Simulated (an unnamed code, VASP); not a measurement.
Two plane-wave programs on Cd2TeSe5

INCAR

```
SYSTEM = Cd2TeSe5
PREC = Accurate ; ENCUT = 500
EDIFF = 1E-6 ; ISMEAR = 0
SIGMA = 0.2 ; LREAL = .FALSE.
LASPH = .TRUE. ; NELM = 120
ALGO = Normal ; ISIF = 2
LWAVE = .FALSE. ; LCHARG = .FALSE.
GGA = PE ; NBANDS = 40
GGA_COMPAT = .FALSE.
```

The input KPOINTS:

```
regular mesh
0
G
  6 6 4
  0 0 0
```

Contents of POSCAR:

```
Cd2TeSe5
1.0
    4.1528255474     -2.8474505866      0.1823856232
    4.1528255474      2.8474505866      0.1823856232
    0.2910221632      0.0000000000      8.3787003693
Cd Te Se
2 1 5
Direct
    0.2640523051      0.2640523051      0.2537820110
    0.7359476949      0.7359476949      0.7462179890
    1.0000000000      0.0000000000      0.0000000000
    1.0000000000      1.0000000000      0.5000000000
    0.5000000000      0.5000000000      0.0000000000
    0.5000000000      0.5000000000      0.5000000000
    0.2277086143      0.2277086143      0.7161952559
    0.7722913857      0.7722913857      0.2838047441
```

Input for the unnamed code:

```yaml
crystal:
  lattice:
    - [4.1528255474, -2.8474505866, 0.1823856232]
    - [4.1528255474, 2.8474505866, 0.1823856232]
    - [0.2910221632, 0.0, 8.3787003693]
  atoms:
    - { symbol: Cd, position: [0.2640523051, 0.2640523051, 0.253782011] }
    - { symbol: Cd, position: [0.7359476949, 0.7359476949, 0.746217989] }
    - { symbol: Te, position: [1.0, 0.0, 0.0] }
    - { symbol: Se, position: [1.0, 1.0, 0.5] }
    - { symbol: Se, position: [0.5, 0.5, 0.0] }
    - { symbol: Se, position: [0.5, 0.5, 0.5] }
    - { symbol: Se, position: [0.2277086143, 0.2277086143, 0.7161952559] }
    - { symbol: Se, position: [0.7722913857, 0.7722913857, 0.2838047441] }
basis:
  ecutwfc: 420
kpoints:
  mp_grid: { grid: [6, 6, 4] }
hamiltonian:
  xc: pbe
scf:
  occupations: { method: gaussian, width: 0.2 }
  lower_state_search: "off"
output:
  forces: true
  stress: true
  eigenvalues: true
```

Alike in both runs: task single point; functional PBE; k mesh 6 × 6 × 4; occupations gaussian, width 0.2 eV; no spin polarisation.

|  | VASP | unnamed code |
| --- | --- | --- |
| version | VASP 6.6.1 | unnamed code |
| potentials or method | VASP PAW PBE potentials, release 64 (Cd, Te, Se) | scalar-relativistic, plane waves, PAW |
| plane-wave cutoff (eV) | 500 | 420 |
| valence electrons in the cell | 60 | 136 |

```tsv
	VASP	unnamed code	unnamed code less VASP
gap on the k mesh at the Fermi level (eV)	none	none	-
pressure (GPa)	0.2	0.1	-0.12
traceless stress, the component that is largest in VASP (GPa)	-0.30	-0.28	+0.023
rms of the force components (eV/Å)	0.033	0.032	-0.0006
```

Atom by atom the forces differ by 0.002 eV/Å (rms over components). A gap of «none» marks a metal or a gap that the smearing closes. The functional is the same, so the differences come from potentials, cutoffs and numerics. VASP's potentials hold 60 valence electrons a cell and the unnamed code's 136, so a difference there can come from the potentials and not from the codes.

Spin-orbit coupling is off throughout.

Run times:

- unnamed code: 41 s of wall time on 1 thread of an Intel Xeon at 2.7 GHz, started by `dft run input.yaml --threads 1 --pin off --max-ram 2560MiB --backend cpu --events-out ev --progress --plain --runs-dir out`.

Each time is that of a single run on a shared host, so it is rough. A run may also have computed things that aren't shown. The unnamed code was a development build.
